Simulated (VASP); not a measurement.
# InGa2N3 in VASP: further runs, part 2 of 2

VASP 6.6.1. Earlier steps stand in the parts before.

**4. Relaxation of cell and atoms, PBEsol, target pressure 4 GPa, at which the enthalpy is minimised**

This run uses another cell than the first one, of 12.30 Å³/atom.

Input file INCAR:

```
  ALGO = Normal
  EDIFF = 1E-7
  EDIFFG = -0.008
  ENCUT = 600
  GGA = PS
  GGA_COMPAT = F
  IBRION = 2
  ISIF = 3
  ISMEAR = 0
  KPAR = 4
  LASPH = T
  LCHARG = F
  LREAL = F
  LWAVE = F
  NELM = 120
  NELMIN = 4
  NSW = 70
  PREC = Accurate
  PSTRESS = 40.0
  SIGMA = 0.02
```

Input file KPOINTS:

```
k-points
0
Gamma
  6 6 6
```

Input file POSCAR:

```
InGa2N3
1.0
    4.9158565445     -2.8353207291      0.0000000000
    4.9158565445      2.8353207291      0.0000000000
    0.0000000000      0.0000000000      5.2947685697
In Ga N
2 4 6
Direct
    0.3251726725      0.6748273275      0.9896733630
    0.6748273275      0.3251726725      0.4896733630
    0.0069782485      0.3339158013      0.9926534811
    0.6660841987      0.9930217515      0.9926534811
    0.9930217515      0.6660841987      0.4926534811
    0.3339158013      0.0069782485      0.4926534811
    0.0265943902      0.3336217374      0.3589330737
    0.6663782626      0.9734056098      0.3589330737
    0.9734056098      0.6663782626      0.8589330737
    0.3336217374      0.0265943902      0.8589330737
    0.3078313853      0.6921686147      0.3951545273
    0.6921686147      0.3078313853      0.8951545273
```

Launch:

```bash
$ cat potpaw_PBE.64/In_d/POTCAR potpaw_PBE.64/Ga_d/POTCAR potpaw_PBE.64/N/POTCAR > POTCAR
$ mpirun -np 4 vasp_std > vasp.out
```

It took 8.1 min on 4 MPI ranks of Intel Xeon Platinum 8259CL at 2.50GHz (Skylake/Cascade Lake), shared host; peak memory 0.65 GiB.

The run converged. Its results:

```yaml
Free_energy: -75.5294 eV
Relaxed_volume: 12.29 Å³/atom
Relaxed_cell: a = 5.674 Å, b = 5.674 Å, c = 5.293 Å, α = 90.00°, β = 90.00°, γ = 59.95°
Space_group_after_relaxing_to_0.1_Å: Cmc2_1 (No. 36)
Energy_change_on_relaxing_the_run_minimises_the_enthalpy: +0.1 meV/atom
Ionic_steps: 4
Pressure_after_relaxing: 4.0 GPa
Largest_force_after_relaxing: 0.005 eV/Å
Band_gap_on_the_k_mesh: 1.12 eV
```

Forces on the atoms (eV/Å):
```
In   0.000  0.005 -0.001
In   0.000 -0.005 -0.001
Ga   0.003 -0.001 -0.001
Ga  -0.003 -0.001 -0.001
Ga  -0.003  0.001 -0.001
Ga   0.003  0.001 -0.001
N   -0.002  0.001  0.003
N    0.002  0.001  0.003
N    0.002 -0.001  0.003
N   -0.002 -0.001  0.003
N    0.000 -0.004 -0.002
N    0.000  0.004 -0.002
```

The path:
```tsv
step	energy change (eV)	largest force (eV/Å)	pressure (GPa)	volume (Å³)
1	0.0000	0.0447	3.88	147.60
2	0.0048	0.0117	4.13	147.39
3	0.0046	0.0132	4.10	147.40
4	0.0016	0.0049	3.97	147.52
```

Final structure:
```yaml
crystal:
  lattice:
    - [4.91531, -2.83483, 0.00000]
    - [4.91531, 2.83483, 0.00000]
    - [0.00000, 0.00000, 5.29343]
  atoms:
    - { symbol: In, position: [0.32509, 0.67491, 0.98950] }
    - { symbol: In, position: [0.67491, 0.32509, 0.48950] }
    - { symbol: Ga, position: [0.00706, 0.33393, 0.99270] }
    - { symbol: Ga, position: [0.66607, 0.99294, 0.99270] }
    - { symbol: Ga, position: [0.99294, 0.66607, 0.49270] }
    - { symbol: Ga, position: [0.33393, 0.00706, 0.49270] }
    - { symbol: N, position: [0.02702, 0.33363, 0.35874] }
    - { symbol: N, position: [0.66637, 0.97298, 0.35874] }
    - { symbol: N, position: [0.97298, 0.66637, 0.85874] }
    - { symbol: N, position: [0.33363, 0.02702, 0.85874] }
    - { symbol: N, position: [0.30745, 0.69255, 0.39562] }
    - { symbol: N, position: [0.69255, 0.30745, 0.89562] }
```

Levels at points of the mesh, in eV from the valence-band top:
| k point | band 51 | band 52 | band 53 | band 54 | band 55 | band 56 | band 57 | band 58 |
| --- | --- | --- | --- | --- | --- | --- | --- | --- |
| (0.00, 0.00, 0.00) | -0.97 | -0.05 | 0.00 | 0.00 | 1.12 | 3.64 | 5.04 | 5.10 |
| (0.50, 0.00, 0.00) | -0.95 | -0.88 | -0.87 | -0.80 | 3.80 | 4.07 | 5.00 | 5.29 |
| (0.50, 0.50, 0.00) | -1.07 | -0.87 | -0.82 | -0.69 | 3.68 | 4.39 | 4.52 | 5.18 |
| (0.00, 0.00, 0.50) | -0.51 | -0.51 | -0.50 | -0.50 | 3.48 | 3.48 | 5.88 | 5.88 |
| (0.50, 0.00, 0.50) | -1.51 | -1.51 | -1.24 | -1.24 | 3.96 | 3.96 | 4.89 | 4.89 |
| (0.50, 0.50, 0.50) | -1.49 | -1.49 | -1.33 | -1.33 | 4.07 | 4.07 | 4.85 | 4.85 |

Caveat: the cell is relaxed towards a set pressure, so the run minimises the enthalpy, not the energy; the PAW data sets were made with another functional, which shifts forces and pressure a little; spin-orbit coupling is left out, which moves the levels of the heavy elements.

**5. Single point, PBEsol (uniaxial strain along a: +2.0 %, then relaxed in part)**

Input file INCAR:

```
SYSTEM = InGa2N3
PREC = Accurate ; ENCUT = 520
EDIFF = 1E-6 ; ISMEAR = 0
SIGMA = 0.02 ; LREAL = .FALSE.
LASPH = .TRUE. ; NELM = 100
ALGO = Normal ; ISIF = 2
LWAVE = .FALSE. ; LCHARG = .FALSE.
GGA = PS ; NBANDS = 66
```

Input file KPOINTS:

```
Automatic mesh
0
G
  6 6 6
  0 0 0
```

Input file POSCAR:

```
InGa2N3
1.0
    5.0507510587     -2.9162967151      0.0000000000
    4.9838928144      2.8002708352      0.0000000000
    0.0000000000      0.0000000000      5.3130007025
In Ga N
2 4 6
Direct
    0.3236860035      0.6745251050      0.9880178238
    0.6763139965      0.3254748950      0.4880178238
    0.0065273429      0.3336243366      0.9918987007
    0.6653423369      0.9932155856      0.9919952971
    0.9934726571      0.6663756634      0.4918987007
    0.3346576631      0.0067844144      0.4919952971
    0.0243416430      0.3333157385      0.3599451531
    0.6638228605      0.9737752079      0.3601342640
    0.9756583570      0.6666842615      0.8599451531
    0.3361771395      0.0262247921      0.8601342640
    0.3053459975      0.6920555390      0.3960097613
    0.6946540025      0.3079444610      0.8960097613
```

Launch:

```bash
$ cat potpaw_PBE.64/In_d/POTCAR potpaw_PBE.64/Ga_d/POTCAR potpaw_PBE.64/N/POTCAR > POTCAR
$ mpirun -np 1 vasp_std > vasp.out
```

Wall time 20 min (1 thread of Intel Xeon 8481C, shared host); peak memory 0.73 GiB.

Results (log left out):

```yaml
Free_energy: -75.5204 eV
Pressure: -1.6 GPa
Largest_force: 0.033 eV/Å
Band_gap_on_the_k_mesh: 0.91 eV
```

Forces on the atoms (eV/Å):
```
In  -0.001  0.000 -0.003
In   0.001  0.000 -0.003
Ga   0.001  0.000  0.001
Ga   0.001 -0.001  0.000
Ga  -0.001  0.000  0.001
Ga  -0.001  0.001  0.000
N    0.022 -0.011 -0.007
N   -0.021 -0.012 -0.009
N   -0.022  0.011 -0.007
N    0.021  0.012 -0.009
N    0.000  0.026  0.019
N    0.000 -0.026  0.019
```

Stress tensor (GPa, compression positive):
```
-3.53  2.03  0.00
 2.03 -1.32  0.00
 0.00  0.00 -0.03
```

Levels at points of the mesh, in eV from the valence-band top:
| k point | band 51 | band 52 | band 53 | band 54 | band 55 | band 56 | band 57 | band 58 |
| --- | --- | --- | --- | --- | --- | --- | --- | --- |
| (0.00, 0.00, 0.00) | -0.93 | -0.14 | -0.06 | 0.00 | 0.91 | 3.32 | 5.07 | 5.12 |
| (0.50, 0.00, 0.00) | -0.94 | -0.92 | -0.88 | -0.83 | 3.61 | 3.86 | 4.65 | 5.00 |
| (0.00, 0.50, 0.00) | -1.01 | -0.86 | -0.86 | -0.74 | 3.65 | 3.92 | 4.99 | 5.19 |
| (0.50, 0.50, 0.00) | -1.06 | -0.88 | -0.82 | -0.74 | 3.47 | 4.23 | 4.28 | 4.87 |
| (0.00, 0.00, 0.50) | -0.66 | -0.66 | -0.47 | -0.47 | 3.26 | 3.26 | 5.73 | 5.73 |
| (0.50, 0.00, 0.50) | -1.52 | -1.52 | -1.21 | -1.21 | 3.79 | 3.79 | 4.78 | 4.78 |
| (0.00, 0.50, 0.50) | -1.45 | -1.45 | -1.19 | -1.19 | 3.89 | 3.89 | 4.70 | 4.70 |
| (0.50, 0.50, 0.50) | -1.52 | -1.52 | -1.28 | -1.28 | 3.93 | 3.93 | 4.67 | 4.67 |

Caveat: the cell differs from its parent crystal (uniaxial strain along a: +2.0 %, then relaxed in part); the PAW data sets were made with another functional, which shifts forces and pressure a little; spin-orbit coupling is left out, which moves the levels of the heavy elements.

**6. Single point, PBEsol**

This run uses another cell than the first one, of 12.58 Å³/atom.

Input file INCAR:

```
SYSTEM = InGa2N3
ALGO     = Normal         ! electronic algorithm
EDIFF    = 1E-6           ! SCF threshold, eV
ENCUT    = 520            ! plane-wave cutoff, eV
GGA      = PS             ! functional
ISIF     = 2              ! what is computed and relaxed
ISMEAR   = 0              ! smearing method
LASPH    = .True.         ! aspherical terms in the spheres
LCHARG   = .False.        ! write CHGCAR
LREAL    = .False.        ! projectors in reciprocal space
LWAVE    = .False.        ! write WAVECAR
NBANDS   = 66             ! bands
NELM     = 60             ! most SCF steps
PREC     = Accurate       ! precision mode
SIGMA    = 0.02           ! smearing width, eV
```

Input file KPOINTS:

```
k-points
0
Gamma
  6 6 6
  0 0 0
```

Input file POSCAR:

```
InGa2N3
1.0
    4.9530129957     -2.8568682246      0.0000000000
    4.9530129957      2.8568682246      0.0000000000
    0.0000000000      0.0000000000      5.3355942543
In Ga N
2 4 6
Direct
    0.3252227421      0.6747772579      0.9897489538
    0.6747772579      0.3252227421      0.4897489538
    0.0069945023      0.3338844484      0.9926402250
    0.6661155516      0.9930054977      0.9926402250
    0.9930054977      0.6661155516      0.4926402250
    0.3338844484      0.0069945023      0.4926402250
    0.0264767011      0.3336441491      0.3589520516
    0.6663558509      0.9735232989      0.3589520516
    0.9735232989      0.6663558509      0.8589520516
    0.3336441491      0.0264767011      0.8589520516
    0.3078788721      0.6921211279      0.3950674931
    0.6921211279      0.3078788721      0.8950674931
```

Potentials or basis: VASP PAW PBE potentials, release 64 (In_d, Ga_d, N).

Launch:

```bash
$ cat potpaw_PBE.64/In_d/POTCAR potpaw_PBE.64/Ga_d/POTCAR potpaw_PBE.64/N/POTCAR > POTCAR
$ mpirun -np 1 vasp_std > vasp.out
```

Run time: 23 min. Hardware: 1 thread of Intel Xeon (Emerald Rapids), shared host; peak memory 0.56 GiB.

Results (log left out):

```yaml
Free_energy: -75.5635 eV
Pressure: -0.1 GPa
Largest_force: 0.034 eV/Å
Band_gap_on_the_k_mesh: 1.00 eV
```

Forces in eV/Å, atoms in the order of the input:
```
In   0.000 -0.002 -0.003
In   0.000  0.002 -0.003
Ga  -0.002  0.001 -0.002
Ga   0.002  0.001 -0.002
Ga   0.002 -0.001 -0.002
Ga  -0.002 -0.001 -0.002
N    0.022 -0.012 -0.007
N   -0.022 -0.012 -0.007
N   -0.022  0.012 -0.007
N    0.022  0.012 -0.007
N    0.000  0.028  0.020
N    0.000 -0.028  0.020
```

Levels at points of the mesh, in eV from the valence-band top:
```
           k point  band 50  band 51  band 52  band 53  band 54  band 55  band 56  band 57  band 58  band 59
(0.00, 0.00, 0.00)    -0.96    -0.94    -0.05     0.00     0.00     1.00     3.53     5.04     5.09     6.42
(0.50, 0.00, 0.00)    -1.08    -0.92    -0.86    -0.84    -0.78     3.72     3.97     4.91     5.15     5.69
(0.50, 0.50, 0.00)    -1.13    -1.03    -0.83    -0.80    -0.68     3.60     4.27     4.43     5.10     5.71
(0.00, 0.00, 0.50)    -1.03    -0.50    -0.50    -0.48    -0.48     3.38     3.38     5.75     5.75     6.10
(0.50, 0.00, 0.50)    -1.77    -1.47    -1.47    -1.21    -1.21     3.90     3.90     4.81     4.81     5.16
(0.50, 0.50, 0.50)    -1.78    -1.45    -1.45    -1.29    -1.29     4.00     4.00     4.76     4.76     5.13
```

Caveat: the PAW data sets were made with another functional, which shifts forces and pressure a little; spin-orbit coupling is left out, which moves the levels of the heavy elements.

**7. Overview**

```csv
task,cell,cutoff (eV),gap on the mesh (eV),pressure (GPa),largest force (eV/Å)
single point,"a = 5.603, b = 5.603, c = 5.224 Å, angles 90.0, 90.0, 59.9°, 12 atoms, atomic positions A",520,1.31,11.9,0.04
single point,"a = 5.947, b = 5.947, c = 5.208 Å, angles 90.0, 90.0, 60.0°, 12 atoms, atomic positions B",520,0.68,-7.9,0.32
relaxation of cell and atoms,"relaxed to 4 GPa from a = 5.675, b = 5.675, c = 5.295 Å, angles 90.0, 90.0, 60.0°, 12 atoms, atomic positions C",600,1.12,4.0,-
single point,"a = 5.832, b = 5.717, c = 5.313 Å, angles 90.0, 90.0, 59.3°, 12 atoms, atomic positions D",520,0.91,-1.6,0.03
single point,"a = 5.718, b = 5.718, c = 5.336 Å, angles 90.0, 90.0, 60.0°, 12 atoms, atomic positions E",520,1.00,-0.1,0.03
```

Alike in all rows: level PBEsol; potentials or basis VASP PAW PBE potentials, release 64 (In_d, Ga_d, N); no spin polarisation; k mesh 6 × 6 × 6; smearing gaussian 0.02 eV.

Caveats: the PAW data sets were made with another functional, which shifts forces and pressure a little; spin-orbit coupling is left out, which moves the levels of the heavy elements; the cell stands under pressure (at least some runs); the stress differs along the axes, from -13 to 2 GPa (at least some runs); semilocal functionals underestimate gaps, and a narrow one can read as zero (at least some runs); the cell is relaxed towards a set pressure, so the run minimises the enthalpy, not the energy (at least some runs).

Absolute energies hang on the potentials; compare differences alone.
